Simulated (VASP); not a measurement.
# Co (P6_3/mmc) in VASP: single point with LDA

Aim: the single point of Co with LDA.

Program: VASP 6.6.1. These are calculated values, not measurements. Logs are shortened: lines on timing, memory, paths and dates and some standing lists are left out, and cuts for length are marked.

### 1 The cell of the first run

It takes space group P6_3/mmc (No. 194, hexagonal). The conventional cell has a = 2.379 Å, b = 2.379 Å, c = 3.836 Å, α = 90.00°, β = 90.00°, γ = 120.00°. Within 3.1 Å of Co (site symmetry -6m2) lie 12 Co at 2.36 to 2.38 Å.

### 2 Single point, LDA, collinear spin, ferromagnetic start (9.40 Å³/atom)

Contents of INCAR:

```
PREC = Accurate
ENCUT = 690
EDIFF = 1E-6
ISMEAR = -1
SIGMA = 0.08
LREAL = F
LASPH = T
NELM = 200
ALGO = Normal
ISIF = 2
LWAVE = F
LCHARG = F
ISPIN = 2
MAGMOM = 1.7 1.7
LORBIT = 11
LMAXMIX = 4
GGA = CA
NBANDS = 28
GGA_COMPAT = F
```

Contents of KPOINTS:

```
Automatic mesh
0
Gamma
  19 19 11
```

Contents of POSCAR:

```
Co
1.0
    2.3793736710      0.0000000000      0.0000000000
   -1.1896868355      2.0605980441      0.0000000000
    0.0000000000      0.0000000000      3.8363172936
Co
2
Direct
    0.3333333333      0.6666666667      0.2500000000
    0.6666666667      0.3333333333      0.7500000000
```

Potentials or basis: VASP PAW LDA potentials, release 64 (Co_sv).

Launch:

```console
$ cat potpaw_LDA.64/Co_sv/POTCAR > POTCAR
$ mpirun -np 1 vasp_std > vasp.out
```

OUTCAR:

```text
PREC = Accurate
   ENCUT = 690
   EDIFF = 1E-6
   ISMEAR = -1
   LREAL = F
   LASPH = T
   NELM = 200
   ISIF = 2
   ISPIN = 2
   LORBIT = 11
   GGA = CA

 ion  position               nearest neighbor table
   1  0.333  0.667  0.250-   2 2.36   2 2.36   2 2.36   2 2.36   2 2.36   2 2.36
   2  0.667  0.333  0.750-   1 2.36   1 2.36   1 2.36   1 2.36   1 2.36   1 2.36

  LATTYP: Found a hexagonal cell.
 ALAT       =     2.3793736710
 C/A-ratio  =     1.6123223268

  Lattice vectors:

 A1 = (   2.3793736710,   0.0000000000,   0.0000000000)
 A2 = (  -1.1896868355,   2.0605980441,   0.0000000000)
 A3 = (   0.0000000000,   0.0000000000,   3.8363172936)

Analysis of symmetry for initial positions (statically):
=====================================================================
 Subroutine PRICEL returns:
 Original cell was already a primitive cell.

 Routine SETGRP: Setting up the symmetry group for a
 hexagonal supercell.

 Subroutine GETGRP returns: Found 24 space group operations
 (whereof 12 operations were pure point group operations)
 out of a pool of 24 trial point group operations.

The static configuration has the point symmetry D_3d.
 The point group associated with its full space group is D_6h.

Analysis of symmetry for dynamics (positions and initial velocities):
=====================================================================
 Subroutine PRICEL returns:
 Original cell was already a primitive cell.

 Routine SETGRP: Setting up the symmetry group for a
 hexagonal supercell.

 Subroutine GETGRP returns: Found 24 space group operations
 (whereof 12 operations were pure point group operations)
 out of a pool of 24 trial point group operations.

The dynamic configuration has the point symmetry D_3d.
 The point group associated with its full space group is D_6h.

Analysis of structural, dynamic, and magnetic symmetry:
=====================================================================
 Subroutine PRICEL returns:
 Original cell was already a primitive cell.

 Routine SETGRP: Setting up the symmetry group for a
 hexagonal supercell.

 Subroutine GETGRP returns: Found 24 space group operations
 (whereof 12 operations were pure point group operations)
 out of a pool of 24 trial point group operations.

The overall configuration has the point symmetry D_3d.
 The point group associated with its full space group is D_6h.

 Subroutine INISYM returns: Found 24 space group operations
 (whereof 12 operations are pure point group operations),
 and found     1 'primitive' translations

----------------------------------------------------------------------------------------

                                     Primitive cell

  volume of cell :      18.8092

  direct lattice vectors                    reciprocal lattice vectors
     2.379373671  0.000000000  0.000000000     0.420278669  0.242648003  0.000000000
    -1.189686836  2.060598044  0.000000000     0.000000000  0.485296006  0.000000000
     0.000000000  0.000000000  3.836317294     0.000000000  0.000000000  0.260666656

  length of vectors
     2.379373671  2.379373671  3.836317294     0.485296006  0.485296006  0.260666656

  position of ions in fractional coordinates (direct lattice)
     0.333333333  0.666666667  0.250000000
     0.666666667  0.333333333  0.750000000

  ion indices of the primitive-cell ions
   primitive index   ion index
                 1           1
                 2           2

----------------------------------------------------------------------------------------

 KPOINTS: Automatic mesh

Automatic generation of k-mesh.
 Grid dimensions read from file:
 generate k-points for:   19   19   11

 Generating k-lattice:

  Cartesian coordinates                     Fractional coordinates (reciprocal lattice)
     0.022119930  0.012770948  0.000000000     0.052631579 -0.000000000  0.000000000
     0.000000000  0.025541895  0.000000000     0.000000000  0.052631579  0.000000000
     0.000000000  0.000000000  0.023696969     0.000000000  0.000000000  0.090909091

  Length of vectors
     0.025541895  0.025541895  0.023696969

  Shift w.r.t. Gamma in fractional coordinates (k-lattice)
     0.000000000  0.000000000  0.000000000

 Subroutine IBZKPT returns following result:
 ===========================================

 Found    240 irreducible k-points:

 Following reciprocal coordinates:
            Coordinates               Weight
  0.000000  0.000000  0.000000      1.000000
  0.052632  0.000000  0.000000      6.000000
  0.105263  0.000000  0.000000      6.000000
  0.157895  0.000000  0.000000      6.000000
  0.210526  0.000000  0.000000      6.000000
  0.263158  0.000000  0.000000      6.000000
[... 16 lines left out ...]
  0.263158  0.105263  0.000000     12.000000
  0.315789  0.105263  0.000000     12.000000
 [... further k-points ...]
   k-points           NKPTS =    240   k-points in BZ     NKDIM =    240   number of bands    NBANDS=     28
   number of dos      NEDOS =    301   number of ions     NIONS =      2
   total plane-waves  NPLWV =  14400
   dimension x,y,z NGX =    20 NGY =   20 NGZ =   36
   dimension x,y,z NGXF=    40 NGYF=   40 NGZF=   72
   ions per type =               2
   NGX,Y,Z   is equivalent  to a cutoff of  13.97, 13.97, 15.60 a.u.
   NGXF,Y,Z  is equivalent  to a cutoff of  27.95, 27.95, 31.20 a.u.
 SYSTEM =  unknown system
   PREC   = accura    normal or accurate (medium, high low for compatibility)
   ISTART =      0    job   : 0-new  1-cont  2-samecut
   ICHARG =      2    charge: 1-file 2-atom 10-const
   ISPIN  =      2    spin polarized calculation?
   LNONCOLLINEAR =      F non collinear calculations
   LSORBIT =      F    spin-orbit coupling
   LASPH  =      T    aspherical Exc in radial PAW
   ENCUT  =  690.0 eV  50.71 Ry    7.12 a.u.   5.10  5.10  8.22*2*pi/ulx,y,z
   NELM   =    200;   NELMIN=  2; NELMDL= -5     # of ELM steps
   EDIFF  = 0.1E-05   stopping-criterion for ELM
   LREAL  =      F    real-space projection
   EDIFFG = 0.1E-04   stopping-criterion for IOM
   NSW    =      0    number of steps for IOM
   IBRION =     -1    ionic relax: 0-MD 1-quasi-New 2-CG
   NFREE  =      0    steps in history (QN), initial steepest desc. (CG)
   ISIF   =      2    stress and relaxation
   ISYM   =      2    0-nonsym 1-usesym 2-fastsym
   POTIM  = 0.5000    time-step for ionic-motion
   TEBEG  =    0.0;   TEEND  =   0.0 temperature during run
   PSTRESS=    0.0 pullay stress
   NELECT =      34.0000    total number of electrons
   NUPDOWN=      -1.0000    fix difference up-down
   EMIN   =  10.00;   EMAX   =-10.00  energy-range for DOS
   EFERMI =   0.00;   METHOD = LEGACY
   ISMEAR =    -1;   SIGMA  =   0.08  broadening in eV -4-tet -1-fermi 0-gaus
   EFERMI_NEDOS =   21; number of points for ismear=-14 and -15
   IALGO  =     38    algorithm
   IMIX   =      4    mixing-type and parameters
     AMIX     =   0.40;   BMIX     =  1.00
     AMIX_MAG =   1.60;   BMIX_MAG =  1.00
  volume/ion in A,a.u.               =       9.40        63.47
  Fermi-wavevector in a.u.,A,eV,Ry     =   1.994241  3.768569 54.110334  3.976997
  Thomas-Fermi vector in A             =   3.011222
   LORBIT       =     11    0 simple, 1 ext, 2 COOP (PROOUT), +10 PAW based schemes
   GGA     = CA    functional components
   LHFCALC =     F    Hartree Fock is set to
   AEXX    =    0.0000 exact exchange contribution
   IVDW    =     0    specifies the selected vdW correction
   LEPSILON=     F    determine dielectric tensor
   LRPA    =     F    only Hartree local field effects (RPA)
 spin polarized calculation
  energy-cutoff  :      690.00
  volume of cell :       18.81
 maximum number of plane-waves:       788
   NGX = 11   NGY = 11   NGZ = 17

 number of electron      34.0000049 magnetization       2.6481741

 Free energy of the ion-electron system (eV)
  ---------------------------------------------------
  ext. energy  EPLUGINS =         0.00000000
  ---------------------------------------------------
  free energy    TOTEN  =       -16.31356531 eV

  energy without entropy =      -16.25442133  energy(sigma->0) =      -16.28399332

 E-fermi :  13.9526     XC(G=0): -15.2593

 val. band max:       13.9513287759   @ k =   0.2105   0.0000   0.2727
 cond. band min:      13.9568457910   @ k =   0.2632   0.1053   0.2727
 fundamental gap:      0.0055170150
 Fermi energy:        13.9526037401

 spin component 1

 k-point     1 :       0.0000    0.0000    0.0000
  band No.  band energies     occupation
      1     -80.9507      1.00000
      2     -80.8375      1.00000
      3     -45.0178      1.00000
      4     -44.5364      1.00000
      5     -44.5364      1.00000
      6     -44.4562      1.00000
[... 20 lines left out ...]
     27      42.0815      0.00000
     28      42.0815      0.00000
[... 683 lines left out ...]
 k-point    24 :       0.3158    0.1053    0.0000
  band No.  band energies     occupation
      1     -80.8617      1.00000
      2     -80.8085      1.00000
      3     -44.8673      1.00000
      4     -44.8184      1.00000
      5     -44.7923      1.00000
      6     -44.6541      1.00000
[... 20 lines left out ...]
     27      39.6250      0.00000
     28      41.5216      0.00000

 [... further k-points ...]

 spin component 2

 k-point     1 :       0.0000    0.0000    0.0000
  band No.  band energies     occupation
      1     -79.3948      1.00000
      2     -79.2758      1.00000
      3     -43.5281      1.00000
      4     -43.0259      1.00000
      5     -43.0259      1.00000
      6     -42.9417      1.00000
[... 20 lines left out ...]
     27      42.5060      0.00000
     28      42.5060      0.00000
[... 683 lines left out ...]
 k-point    24 :       0.3158    0.1053    0.0000
  band No.  band energies     occupation
      1     -79.3012      1.00000
      2     -79.2453      1.00000
      3     -43.3776      1.00000
      4     -43.3159      1.00000
      5     -43.2978      1.00000
      6     -43.1507      1.00000
[... 20 lines left out ...]
     27      39.9901      0.00000
     28      41.9298      0.00000

 [... further k-points ...]
[... 5 lines left out ...]
  --------------------------------------------------------------------------------------
  -------------------------------------------------------------------------------------
  Total        1.9461855      1.9461855      1.9069121     -0.0000000     -0.0000000      0.0000000
  in kB      165.7770285    165.7770285    162.4317029     -0.0000000     -0.0000000      0.0000000
  external PRESSURE =     164.6619200 kB  Pullay stress =       0.0000000 kB

 VOLUME and BASIS-vectors are now :
 -----------------------------------------------------------------------------
  energy-cutoff  :      690.00
  volume of cell :       18.81
      direct lattice vectors                 reciprocal lattice vectors
     2.379373671  0.000000000  0.000000000     0.420278669  0.242648003  0.000000000
    -1.189686836  2.060598044  0.000000000     0.000000000  0.485296006  0.000000000
     0.000000000  0.000000000  3.836317294     0.000000000  0.000000000  0.260666656

 POSITION                                       TOTAL-FORCE (eV/Angst)
 -----------------------------------------------------------------------------------
     -0.00000      1.37373      0.95908         0.000000     -0.000000      0.000000
      1.18969      0.68687      2.87724        -0.000000      0.000000      0.000000
 -----------------------------------------------------------------------------------
    total drift:                               -0.000000      0.000000     -0.000000

  FREE ENERGIE OF THE ION-ELECTRON SYSTEM (eV)
  ---------------------------------------------------
  free  energy   TOTEN  =       -16.3135653109 eV

  energy  without entropy=      -16.2544213343  energy(sigma->0) =      -16.28399332

 total charge

# of ion       s       p       d       tot
------------------------------------------
    1        2.279   6.158   6.760  15.197
    2        2.279   6.158   6.760  15.197
--------------------------------------------------
tot          4.558  12.316  13.519  30.394

 magnetization (x)

# of ion       s       p       d       tot
------------------------------------------
    1       -0.005  -0.010   1.363   1.349
    2       -0.005  -0.010   1.363   1.349
--------------------------------------------------
tot         -0.009  -0.020   2.727   2.698
```

Run time: 5.9 min. Hardware: 1 thread of Intel Xeon Platinum 8259CL at 2.50GHz (Skylake/Cascade Lake), shared host; peak memory 0.33 GiB.

Results:

```yaml
Free_energy: -16.3136 eV
Pressure: 16.5 GPa
Net_moment: 2.65 μB per cell
Site_moments: Co +1.35 μB
Valence_electrons_inside_the_program's_atomic_spheres: Co 15.20
```

Stress tensor (GPa, compression positive):
```
16.58  0.00  0.00
 0.00 16.58  0.00
 0.00  0.00 16.24
```

Caveat: the cell stands under pressure.
